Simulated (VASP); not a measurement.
# Li3SiN2 (P4/mmm) in VASP: further runs

Li3SiN2 is run at these levels: PBE; tasks: single point, relaxation of cell and atoms.

All numbers are computed with VASP 6.6.1; they aren't measurements. Logs are shortened: lines on timing, memory, paths and dates and some standing lists are left out, and cuts for length are marked.

## (1) The cell of the first run

Symmetry: P4/mmm, No. 123, tetragonal system. Conventional cell: a = 4.242 Å, b = 4.242 Å, c = 3.555 Å, α = 90.00°, β = 90.00°, γ = 90.00°. Li (site symmetry 4/mmm) has 2 N at 1.78 Å and 4 Li at 2.12 Å within 2.4 Å. Li (site symmetry mmm) has 2 Li at 2.12 Å and 6 N at 2.12 to 2.77 Å and 4 Si at 2.77 Å within 2.8 Å. Within 2.4 Å of Si (site symmetry 4/mmm) lie 2 N at 1.78 Å. Within 2.4 Å of N (site symmetry 4/mmm) lie 2 Si at 1.78 Å and 4 Li at 2.12 Å. N (site symmetry 4/mmm) has 2 Li at 1.78 Å within 2.4 Å.

The cell was generated, and may not be a known phase.

## (2) Single point, PBE, collinear spin, ferromagnetic start

INCAR reads:

```
SYSTEM = Li3SiN2
PREC = Accurate
ENCUT = 520
EDIFF = 1E-7
ISMEAR = 0
SIGMA = 0.1
LREAL = .False.
LASPH = .True.
NELM = 150
ALGO = Normal
ISIF = 2
LWAVE = .False.
LCHARG = .False.
ISPIN = 2
MAGMOM = 0 0 0 0 1 1
LORBIT = 11
GGA = PE
NBANDS = 24
```

KPOINTS reads:

```
Automatic mesh
0
Gamma
  4 4 6
  0 0 0
```

POSCAR reads:

```
Li3SiN2
1.0
    4.2422531865      0.0000000000      0.0000000000
    0.0000000000      4.2422531865      0.0000000000
    0.0000000000      0.0000000000      3.5549586123
Li Si N
3 1 2
Direct
    0.5000000000      0.5000000000      0.5000000000
    0.0000000000      0.5000000000      0.5000000000
    0.5000000000      0.0000000000      0.5000000000
    0.0000000000      0.0000000000      0.0000000000
    0.0000000000      0.0000000000      0.5000000000
    0.5000000000      0.5000000000      0.0000000000
```

Potentials or basis: VASP PAW PBE potentials, release 64 (Li_sv, Si, N).

Command:

```sh
cat potpaw_PBE.64/Li_sv/POTCAR potpaw_PBE.64/Si/POTCAR potpaw_PBE.64/N/POTCAR > POTCAR
mpirun -np 1 vasp_std > vasp.out
```

OUTCAR:

```text
SYSTEM = Li3SiN2
   PREC = Accurate
   ENCUT = 520
   EDIFF = 1E-7
   ISMEAR = 0
   LREAL = .False.
   LASPH = .True.
   NELM = 150
   ISIF = 2
   ISPIN = 2
   LORBIT = 11
   GGA = PE

 ion  position               nearest neighbor table
   1  0.500  0.500  0.500-   6 1.78   6 1.78   2 2.12   3 2.12   3 2.12   2 2.12
   2  0.000  0.500  0.500-   1 2.12   5 2.12   5 2.12   1 2.12   4 2.77   4 2.77   4 2.77   4 2.77

   3  0.500  0.000  0.500-   1 2.12   5 2.12   1 2.12   5 2.12   4 2.77   4 2.77   4 2.77   4 2.77

   4  0.000  0.000  0.000-   5 1.78   5 1.78   2 2.77   2 2.77   3 2.77   3 2.77   2 2.77   2 2.77
                             3 2.77   3 2.77
   5  0.000  0.000  0.500-   4 1.78   4 1.78   2 2.12   3 2.12   2 2.12   3 2.12
   6  0.500  0.500  0.000-   1 1.78   1 1.78

  LATTYP: Found a simple tetragonal cell.
 ALAT       =     4.2422531865
 C/A-ratio  =     0.8379883180

  Lattice vectors:

 A1 = (   4.2422531865,   0.0000000000,   0.0000000000)
 A2 = (   0.0000000000,   4.2422531865,   0.0000000000)
 A3 = (   0.0000000000,   0.0000000000,   3.5549586123)

Analysis of symmetry for initial positions (statically):
=====================================================================
 Subroutine PRICEL returns:
 Original cell was already a primitive cell.

 Routine SETGRP: Setting up the symmetry group for a
 simple tetragonal supercell.

 Subroutine GETGRP returns: Found 16 space group operations
 (whereof 16 operations were pure point group operations)
 out of a pool of 16 trial point group operations.

The static configuration has the point symmetry D_4h.

Analysis of symmetry for dynamics (positions and initial velocities):
=====================================================================
 Subroutine PRICEL returns:
 Original cell was already a primitive cell.

 Routine SETGRP: Setting up the symmetry group for a
 simple tetragonal supercell.

 Subroutine GETGRP returns: Found 16 space group operations
 (whereof 16 operations were pure point group operations)
 out of a pool of 16 trial point group operations.

The dynamic configuration has the point symmetry D_4h.

Analysis of structural, dynamic, and magnetic symmetry:
=====================================================================
 Subroutine PRICEL returns:
 Original cell was already a primitive cell.

 Routine SETGRP: Setting up the symmetry group for a
 simple tetragonal supercell.

 Subroutine GETGRP returns: Found 16 space group operations
 (whereof 16 operations were pure point group operations)
 out of a pool of 16 trial point group operations.

The overall configuration has the point symmetry D_4h.

 Subroutine INISYM returns: Found 16 space group operations
 (whereof 16 operations are pure point group operations),
 and found     1 'primitive' translations

----------------------------------------------------------------------------------------

                                     Primitive cell

  volume of cell :      63.9776

  direct lattice vectors                    reciprocal lattice vectors
     4.242253187  0.000000000  0.000000000     0.235723790  0.000000000  0.000000000
     0.000000000  4.242253187  0.000000000     0.000000000  0.235723790  0.000000000
     0.000000000  0.000000000  3.554958612     0.000000000  0.000000000  0.281297227

  length of vectors
     4.242253187  4.242253187  3.554958612     0.235723790  0.235723790  0.281297227

  position of ions in fractional coordinates (direct lattice)
     0.500000000  0.500000000  0.500000000
     0.000000000  0.500000000  0.500000000
     0.500000000  0.000000000  0.500000000
     0.000000000  0.000000000  0.000000000
     0.000000000  0.000000000  0.500000000
     0.500000000  0.500000000  0.000000000

  ion indices of the primitive-cell ions
   primitive index   ion index
                 1           1
                 2           2
                 3           3
                 4           4
                 5           5
                 6           6

[... 30 lines left out ...]
  0.500000  0.000000  0.000000      2.000000
  0.250000  0.250000  0.000000      4.000000
  0.500000  0.250000  0.000000      4.000000
  0.500000  0.500000  0.000000      1.000000
[... 16 lines left out ...]
  0.500000  0.250000  0.500000      4.000000
  0.500000  0.500000  0.500000      1.000000
   k-points           NKPTS =     24   k-points in BZ     NKDIM =     24   number of bands    NBANDS=     24
   number of dos      NEDOS =    301   number of ions     NIONS =      6
   total plane-waves  NPLWV =  28672
   dimension x,y,z NGX =    32 NGY =   32 NGZ =   28
   dimension x,y,z NGXF=    64 NGYF=   64 NGZF=   56
   ions per type =               3   1   2
   NGX,Y,Z   is equivalent  to a cutoff of  12.54, 12.54, 13.09 a.u.
   NGXF,Y,Z  is equivalent  to a cutoff of  25.08, 25.08, 26.19 a.u.
 SYSTEM =  Li3SiN2
   PREC   = accura    normal or accurate (medium, high low for compatibility)
   ISTART =      0    job   : 0-new  1-cont  2-samecut
   ICHARG =      2    charge: 1-file 2-atom 10-const
   ISPIN  =      2    spin polarized calculation?
   LNONCOLLINEAR =      F non collinear calculations
   LSORBIT =      F    spin-orbit coupling
   LASPH  =      T    aspherical Exc in radial PAW
   ENCUT  =  520.0 eV  38.22 Ry    6.18 a.u.   7.89  7.89  6.61*2*pi/ulx,y,z
   NELM   =    150;   NELMIN=  2; NELMDL= -5     # of ELM steps
   EDIFF  = 0.1E-06   stopping-criterion for ELM
   LREAL  =      F    real-space projection
   EDIFFG = 0.1E-05   stopping-criterion for IOM
   NSW    =      0    number of steps for IOM
   IBRION =     -1    ionic relax: 0-MD 1-quasi-New 2-CG
   NFREE  =      0    steps in history (QN), initial steepest desc. (CG)
   ISIF   =      2    stress and relaxation
   ISYM   =      2    0-nonsym 1-usesym 2-fastsym
   POTIM  = 0.5000    time-step for ionic-motion
   TEBEG  =    0.0;   TEEND  =   0.0 temperature during run
   PSTRESS=    0.0 pullay stress
   NELECT =      23.0000    total number of electrons
   NUPDOWN=      -1.0000    fix difference up-down
   EMIN   =  10.00;   EMAX   =-10.00  energy-range for DOS
   EFERMI =   0.00;   METHOD = LEGACY
   ISMEAR =     0;   SIGMA  =   0.10  broadening in eV -4-tet -1-fermi 0-gaus
   EFERMI_NEDOS =   21; number of points for ismear=-14 and -15
   IALGO  =     38    algorithm
   IMIX   =      4    mixing-type and parameters
     AMIX     =   0.40;   BMIX     =  1.00
     AMIX_MAG =   1.60;   BMIX_MAG =  1.00
  volume/ion in A,a.u.               =      10.66        71.96
  Fermi-wavevector in a.u.,A,eV,Ry     =   1.164059  2.199752 18.436338  1.355033
  Thomas-Fermi vector in A             =   2.300601
   LORBIT       =     11    0 simple, 1 ext, 2 COOP (PROOUT), +10 PAW based schemes
   GGA     = PE    functional components
   LHFCALC =     F    Hartree Fock is set to
   AEXX    =    0.0000 exact exchange contribution
   IVDW    =     0    specifies the selected vdW correction
   LEPSILON=     F    determine dielectric tensor
   LRPA    =     F    only Hartree local field effects (RPA)
 spin polarized calculation
 Gauss-broadening in eV      SIGMA  =   0.10
  energy-cutoff  :      520.00
  volume of cell :       63.98
 maximum number of plane-waves:      1744
 NGX is ok and might be reduce to    32

 number of electron      22.9999985 magnetization       0.0598198

 Free energy of the ion-electron system (eV)
  ---------------------------------------------------
  ext. energy  EPLUGINS =         0.00000000
  ---------------------------------------------------
  free energy    TOTEN  =       -26.66149860 eV

  energy without entropy =      -26.64423586  energy(sigma->0) =      -26.65286723

 E-fermi :   4.6122     XC(G=0):  -9.7965

 val. band max:        4.6108686914   @ k =   0.5000   0.2500   0.1667
 cond. band min:       4.6453983173   @ k =   0.2500   0.0000   0.3333
 fundamental gap:      0.0345296259
 Fermi energy:         4.6122036064

 spin component 1

 k-point     1 :       0.0000    0.0000    0.0000
  band No.  band energies     occupation
      1     -41.9545      1.00000
      2     -41.9229      1.00000
      3     -40.3951      1.00000
      4     -11.8929      1.00000
      5      -7.4190      1.00000
      6      -2.4897      1.00000
[... 613 lines left out ...]
     22      16.1241      0.00000
     23      16.1241      0.00000
 Fermi energy:         4.6122036064

 spin component 2

 k-point     1 :       0.0000    0.0000    0.0000
  band No.  band energies     occupation
      1     -41.9541      1.00000
      2     -41.9226      1.00000
      3     -40.3951      1.00000
      4     -11.8744      1.00000
      5      -7.4031      1.00000
      6      -2.4713      1.00000
[... 613 lines left out ...]
     22      16.1557      0.00000
     23      16.1557      0.00000
 [bands above 23 left out]

------------------------ aborting loop because EDIFF is reached ----------------------------------------

  FORCE on cell =-STRESS in cart. coord.  units (eV):
  Direction    XX          YY          ZZ          XY          YZ          ZX
  --------------------------------------------------------------------------------------
  -------------------------------------------------------------------------------------
  Total       -0.0665339     -0.0665339      0.1582638      0.0000000     -0.0000000      0.0000000
  in kB       -1.6661940     -1.6661940      3.9633675      0.0000000     -0.0000000      0.0000000
  external PRESSURE =       0.2103265 kB  Pullay stress =       0.0000000 kB

 VOLUME and BASIS-vectors are now :
 -----------------------------------------------------------------------------
  energy-cutoff  :      520.00
  volume of cell :       63.98
      direct lattice vectors                 reciprocal lattice vectors
     4.242253187  0.000000000  0.000000000     0.235723790  0.000000000  0.000000000
     0.000000000  4.242253187  0.000000000     0.000000000  0.235723790  0.000000000
     0.000000000  0.000000000  3.554958612     0.000000000  0.000000000  0.281297227

 POSITION                                       TOTAL-FORCE (eV/Angst)
 -----------------------------------------------------------------------------------
      2.12113      2.12113      1.77748         0.000000      0.000000      0.000000
      0.00000      2.12113      1.77748         0.000000      0.000000      0.000000
      2.12113      0.00000      1.77748         0.000000      0.000000      0.000000
      0.00000      0.00000      0.00000         0.000000      0.000000      0.000000
      0.00000      0.00000      1.77748         0.000000      0.000000      0.000000
      2.12113      2.12113      0.00000         0.000000      0.000000      0.000000
 -----------------------------------------------------------------------------------
    total drift:                                0.000000     -0.000000     -0.000000

  FREE ENERGIE OF THE ION-ELECTRON SYSTEM (eV)
  ---------------------------------------------------
  free  energy   TOTEN  =       -26.6614986009 eV

  energy  without entropy=      -26.6442358594  energy(sigma->0) =      -26.65286723

 total charge

# of ion       s       p       d       tot
------------------------------------------
    1        2.078   0.145   0.000   2.223
    2        2.021   0.063   0.000   2.084
    3        2.021   0.063   0.000   2.084
    4        0.791   0.707   0.000   1.498
    5        1.283   2.500   0.000   3.783
    6        1.290   2.232   0.000   3.522
--------------------------------------------------
tot          9.483   5.711   0.000  15.194

 magnetization (x)

# of ion       s       p       d       tot
------------------------------------------
    1       -0.000   0.000   0.000   0.000
    2       -0.000   0.000   0.000   0.000
    3       -0.000   0.000   0.000   0.000
    4        0.007   0.006   0.000   0.014
    5        0.002   0.007   0.000   0.009
    6        0.001   0.006   0.000   0.008
--------------------------------------------------
tot          0.011   0.021   0.000   0.032
```

It took 25 s on 1 thread of Intel Xeon Platinum 8559C (Emerald Rapids), shared host; peak memory 0.21 GiB.

What came out:

| Quantity | Value |
| --- | --- |
| Free energy | -26.6615 eV |
| Net moment | 0.06 μB per cell |
| Valence electrons inside the program's atomic spheres | Li 2.22, 2.08 (each value once); Si 1.50; N 3.78, 3.52 |

Levels at points of the mesh, in eV from the Fermi level:
Spin up:
| k point | band 8 | band 9 | band 10 | band 11 | band 12 | band 13 | band 14 | band 15 | band 16 | band 17 |
| --- | --- | --- | --- | --- | --- | --- | --- | --- | --- | --- |
| (0.00, 0.00, 0.00) | -5.46 | -2.96 | -1.86 | -1.02 | -1.02 | 3.65 | 4.70 | 4.78 | 4.78 | 7.11 |
| (0.50, 0.00, 0.00) | -4.97 | -4.17 | -1.92 | -1.89 | 0.14 | 2.61 | 4.06 | 6.04 | 6.04 | 6.38 |
| (0.50, 0.50, 0.00) | -5.85 | -2.45 | -1.77 | -1.01 | -1.01 | 3.18 | 4.34 | 4.34 | 5.95 | 5.95 |
| (0.00, 0.00, 0.50) | -4.27 | -1.78 | -1.78 | -1.67 | 0.92 | 2.32 | 2.32 | 3.42 | 4.85 | 4.85 |
| (0.50, 0.00, 0.50) | -4.09 | -1.91 | -1.08 | -0.96 | -0.93 | 0.64 | 3.13 | 3.60 | 3.79 | 6.85 |
| (0.50, 0.50, 0.50) | -4.03 | -3.52 | -3.52 | -1.87 | 2.13 | 2.50 | 2.50 | 5.76 | 5.76 | 5.86 |
Spin down:
```tsv
k point	band 9	band 10	band 11	band 12	band 13	band 14	band 15	band 16
(0.00, 0.00, 0.00)	-2.91	-1.85	-1.01	-1.01	3.69	4.71	4.82	4.82
(0.50, 0.00, 0.00)	-4.14	-1.91	-1.88	0.17	2.64	4.11	6.05	6.06
(0.50, 0.50, 0.00)	-2.40	-1.76	-0.99	-0.99	3.18	4.38	4.38	5.97
(0.00, 0.00, 0.50)	-1.75	-1.75	-1.66	0.96	2.35	2.35	3.46	4.85
(0.50, 0.00, 0.50)	-1.89	-1.04	-0.95	-0.91	0.69	3.17	3.60	3.80
(0.50, 0.50, 0.50)	-3.50	-3.50	-1.86	2.18	2.53	2.53	5.77	5.77
```

Caveat: the k points lie up to 0.37 Å⁻¹ apart; the cutoff is under 1.25 times the usual one of these potentials, so pressure, stress and relaxed cells hold a basis-set (Pulay) error.

(Continued in part 2 of 2.)
